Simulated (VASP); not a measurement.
# SiCCl2 in VASP: notebook, part 2 of 2

VASP 6.6.1. Earlier steps stand in the parts before.

### Step 4. Single point, PBE+D3(BJ)

Input file INCAR:

```
SYSTEM = SiCCl2
ALGO     = Normal         ! electronic algorithm
DIPOL    = 0.5 0.5 0.501
EDIFF    = 1E-6           ! SCF threshold, eV
ENCUT    = 520            ! plane-wave cutoff, eV
GGA      = PE             ! functional
IDIPOL   = 3            
ISIF     = 2              ! what is computed and relaxed
ISMEAR   = 0              ! smearing method
IVDW     = 12             ! dispersion correction
LASPH    = .True.         ! aspherical terms in the spheres
LCHARG   = .False.        ! write CHGCAR
LDIPOL   = .True.       
LREAL    = .False.        ! projectors in reciprocal space
LWAVE    = .False.        ! write WAVECAR
NBANDS   = 32             ! bands
NELM     = 100            ! most SCF steps
PREC     = Accurate       ! precision mode
SIGMA    = 0.02           ! smearing width, eV
```

Input file KPOINTS:

```
k-points
0
Gamma
  9 9 1
  0 0 0
```

Input file POSCAR:

```
SiCCl2
1.0
    3.2496470446      0.0000000000      0.0000000000
   -1.6248235223      2.8142768940      0.0000000000
    0.0000000000      0.0000000000     50.2779804928
C Si Cl
2 2 4
Direct
    0.3333333333      0.6666666667      0.4338045264
    0.0000000000      0.0000000000      0.5812413330
    0.6666666667      0.3333333333      0.4229383645
    0.6666666667      0.3333333333      0.5703660211
    0.3333333333      0.6666666667      0.4702239940
    0.6666666667      0.3333333333      0.3823491929
    0.0000000000      0.0000000000      0.6176549721
    0.6666666667      0.3333333333      0.5297770843
```

Run with:

```console
$ cat potpaw_PBE.64/C/POTCAR potpaw_PBE.64/Si/POTCAR potpaw_PBE.64/Cl/POTCAR > POTCAR
$ mpirun -np 1 vasp_std > vasp.out
```

It took 4.5 min on 1 thread of AMD EPYC 9R45 (Zen 5), shared host; peak memory 0.55 GiB.

Results (log left out):

| Item | Value |
| --- | --- |
| Free energy | -40.4506 eV |
| Largest force | 0.090 eV/Å |
| Band gap on the k mesh | 2.05 eV |
| Dispersion energy per atom | -0.208 eV |

Forces in eV/Å, atoms in the order of the input:
```
C    0.000  0.000  0.090
C    0.000  0.000  0.086
Si   0.000  0.000 -0.064
Si   0.000  0.000 -0.064
Cl   0.000  0.000 -0.077
Cl   0.000  0.000  0.047
Cl   0.000  0.000 -0.069
Cl   0.000  0.000  0.050
```

Levels at points of the mesh, in eV from the valence-band top:
```
           k point  band 20  band 21  band 22  band 23  band 24  band 25
(0.00, 0.00, 0.00)    -0.18     0.00     0.00     2.05     2.37     3.04
```

### Step 5. Relaxation of the atoms, PBE+D3(BJ)

Input file INCAR:

```
SYSTEM = SiCCl2
PREC = Accurate
ENCUT = 520
EDIFF = 1E-6
ISMEAR = 0
SIGMA = 0.02
LREAL = .False.
LASPH = .True.
NELM = 100
ALGO = Normal
ISIF = 2
LWAVE = .False.
LCHARG = .False.
LDIPOL = .True.
IDIPOL = 3
DIPOL = 0.5 0.5 0.501
GGA = PE
IVDW = 12
IBRION = 2
NSW = 70
EDIFFG = -0.01
```

Input file KPOINTS:

```
regular mesh
0
Gamma
  9 9 1
  0 0 0
```

Input file POSCAR:

```
SiCCl2
1.0
    3.2496470446      0.0000000000      0.0000000000
   -1.6248235223      2.8142768940      0.0000000000
    0.0000000000      0.0000000000     50.2779804928
C Si Cl
2 2 4
Selective dynamics
Direct
    0.3333333333      0.6666666667      0.4307641112  F F T
    0.0000000000      0.0000000000      0.5843004117  F F T
    0.6666666667      0.3333333333      0.4198773324  T T T
    0.6666666667      0.3333333333      0.5734136330  T T T
    0.3333333333      0.6666666667      0.4671824528  T T T
    0.6666666667      0.3333333333      0.3792812467  T T T
    0.0000000000      0.0000000000      0.6207187533  T T T
    0.6666666667      0.3333333333      0.5328175472  T T T
```

Run with:

```console
$ cat potpaw_PBE.64/C/POTCAR potpaw_PBE.64/Si/POTCAR potpaw_PBE.64/Cl/POTCAR > POTCAR
$ mpirun -np 1 vasp_std > vasp.out
```

It took 26 min on 1 thread of AMD EPYC 9R45 (Zen 5), shared host; peak memory 0.59 GiB.

The run converged. Its results:

```
Free energy                : -40.4511 eV
Energy gained by relaxing  : 1.3 meV/atom
Ionic steps                : 28
Band gap on the k mesh     : 2.07 eV
Dispersion energy per atom : -0.209 eV
```

Step by step:
```csv
step,energy change (eV),largest force on free atoms (eV/Å),pressure (GPa)
1,0.0000,0.0868,-0.13
2,-0.0003,0.1001,-0.08
3,-0.0005,0.0415,-0.10
4,-0.0005,0.0297,-0.10
5,-0.0005,0.0323,-0.10
6,-0.0006,0.0324,-0.10
7,-0.0009,0.0343,-0.11
8,-0.0013,0.0382,-0.11
9,-0.0021,0.0487,-0.12
10,-0.0033,0.1091,-0.14
11,-0.0042,0.2272,-0.18
12,-0.0042,0.2253,-0.18
13,-0.0044,0.2227,-0.18
14,-0.0048,0.2139,-0.18
15,-0.0054,0.1993,-0.17
16,-0.0063,0.1638,-0.16
17,-0.0070,0.1691,-0.14
18,-0.0082,0.1427,-0.13
19,-0.0102,0.0618,-0.09
20,-0.0104,0.0363,-0.07
21,-0.0104,0.0376,-0.07
22,-0.0105,0.0286,-0.06
23,-0.0106,0.0330,-0.05
24,-0.0106,0.0162,-0.05
25,-0.0106,0.0147,-0.05
26,-0.0106,0.0140,-0.05
27,-0.0106,0.0136,-0.05
28,-0.0106,0.0048,-0.05
```

Final structure:
```xyz
8
Lattice="3.2496 0.0000 0.0000 -1.6248 2.8143 0.0000 0.0000 0.0000 50.2780" Properties=species:S:1:pos:R:3 pbc="T T T"
C     0.0000    1.8762   21.8203
C     0.0000    0.0000   29.2187
Si    1.6248    0.9381   21.2705
Si    1.6248    0.9381   28.6688
Cl    0.0000    1.8762   23.6457
Cl    1.6248    0.9381   19.2324
Cl    3.2496    0.0000   31.0443
Cl    1.6248    0.9381   26.6312
```

Levels at points of the mesh, in eV from the valence-band top:
```tsv
k point	band 20	band 21	band 22	band 23	band 24	band 25
(0.00, 0.00, 0.00)	-0.16	0.00	0.00	2.07	2.38	3.04
```

### Step 6. Single point, PBE+D3(BJ)

Input file INCAR:

```
PREC = Accurate ; ENCUT = 520
EDIFF = 1E-6 ; ISMEAR = 0
SIGMA = 0.02 ; LREAL = False
LASPH = True ; NELM = 100
ALGO = Normal ; ISIF = 2
LWAVE = False ; LCHARG = True
LDIPOL = True ; IDIPOL = 3
DIPOL = 0.5 0.5 0.501 ; GGA = PE
IVDW = 12 ; LELF = True
LVHAR = True ; LVACPOTAV = True
NBANDS = 32
```

Input file KPOINTS:

```
regular mesh
0
Gamma
  9 9 1
```

Input file POSCAR:

```
SiCCl2
1.0
    3.2496470446      0.0000000000      0.0000000000
   -1.6248235223      2.8142768940      0.0000000000
    0.0000000000      0.0000000000     50.2779804928
C Si Cl
2 2 4
Direct
    0.3333333333      0.6666666667      0.4337856277
    0.3333333333      0.6666666667      0.5812605112
    0.6666666667      0.3333333333      0.4229195895
    0.0000000000      0.0000000000      0.5703854943
    0.3333333333      0.6666666667      0.4702044978
    0.6666666667      0.3333333333      0.3823304317
    0.3333333333      0.6666666667      0.6176741249
    0.0000000000      0.0000000000      0.5297952112
```

Potentials or basis: VASP PAW PBE potentials, release 64 (C, Si, Cl).

Run with:

```console
$ cat potpaw_PBE.64/C/POTCAR potpaw_PBE.64/Si/POTCAR potpaw_PBE.64/Cl/POTCAR > POTCAR
$ mpirun -np 1 vasp_std > vasp.out
```

Run time: 4.3 min. Hardware: 1 thread of AMD EPYC 9R45 (Zen 5), shared host; peak memory 0.56 GiB.

It converged, with:

- Free energy: -40.4503 eV
- Largest force: 0.091 eV/Å
- Band gap on the k mesh: 2.05 eV
- Dispersion energy per atom: -0.208 eV
- Ionisation potential of the upper face: 5.25 eV

Forces on the atoms (eV/Å):
```
C    0.000  0.000  0.091
C    0.000  0.000  0.086
Si   0.000  0.000 -0.064
Si   0.000  0.000 -0.064
Cl   0.000  0.000 -0.077
Cl   0.000  0.000  0.047
Cl   0.000  0.000 -0.069
Cl   0.000  0.000  0.050
```

Levels at points of the mesh, in eV from the valence-band top:
| k point | band 18 | band 19 | band 20 | band 21 | band 22 | band 23 | band 24 | band 25 | band 26 | band 27 |
| --- | --- | --- | --- | --- | --- | --- | --- | --- | --- | --- |
| (0.00, 0.00, 0.00) | -1.24 | -0.17 | -0.17 | 0.00 | 0.00 | 2.05 | 2.37 | 3.04 | 3.44 | 5.11 |

### Step 7. Summary

| task | cell | gap on the mesh (eV) | largest force (eV/Å) |
| --- | --- | --- | --- |
| single point | a = 3.250, b = 3.250, c = 32.000 Å, angles 90.0, 90.0, 120.0°, 4 atoms, atomic positions A | 2.26 | 0.09 |
| single point | a = 3.250, b = 3.250, c = 50.278 Å, angles 90.0, 90.0, 120.0°, 8 atoms, atomic positions B | 2.05 | 0.09 |
| relaxation of the atoms | atoms relaxed from a = 3.250, b = 3.250, c = 50.278 Å, angles 90.0, 90.0, 120.0°, 8 atoms, atomic positions C | 2.07 | - |
| single point | a = 3.250, b = 3.250, c = 50.278 Å, angles 90.0, 90.0, 120.0°, 8 atoms, atomic positions D | 2.05 | 0.09 |

Alike in all rows: level PBE+D3(BJ); potentials or basis VASP PAW PBE potentials, release 64 (C, Si, Cl); no spin polarisation; k mesh 9 × 9 × 1; cutoff (eV) 520; smearing gaussian 0.02 eV.

Total energies depend on the potentials used, so only differences within one code and one set of settings carry meaning.
